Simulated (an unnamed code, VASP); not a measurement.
## YN in VASP and in the unnamed code

```
Y N
1.0
     0.00000    2.64799    2.64799
     2.64799    0.00000    2.64799
     2.64799    2.64799    0.00000
Y N
1 1
Direct
  0.00000 0.00000 0.00000
  0.75000 0.75000 0.75000
```

Alike in both runs: task single point; functional RPBE; k mesh 6 × 6 × 6; occupations gaussian, width 0.1 eV; no spin polarisation.

|  | VASP | unnamed code |
| --- | --- | --- |
| version | VASP 6.6.1 | unnamed code |
| potentials or method | VASP PAW PBE potentials, release 64 (Y_sv, N), cutoff 600 eV | scalar-relativistic, plane waves, PAW |
| valence electrons in the cell | 16 | 16 |

|  | VASP | unnamed code | unnamed code less VASP |
| --- | --- | --- | --- |
| gap on the k mesh at the Fermi level (eV) | 2.13 | 2.14 | +0.014 |
| least direct gap on the mesh (eV) | 2.32 | 2.32 | +0.004 |
| pressure (GPa) | 1.1 | 1.3 | +0.20 |

VASP's potentials were made for PBE, not for RPBE.

How long it took:

- unnamed code: 2.2 s of wall time on 1 thread (processor not recorded), started by `dft run input.yaml --threads 1 --pin off --max-ram 1331MiB --backend cpu --events-out ev --progress --plain --runs-dir out`.

Each time is that of a single run on a host shared with other jobs, which can slow it. A time includes anything else that the run computed. The unnamed code was a development build. These times show the scale of the cost.
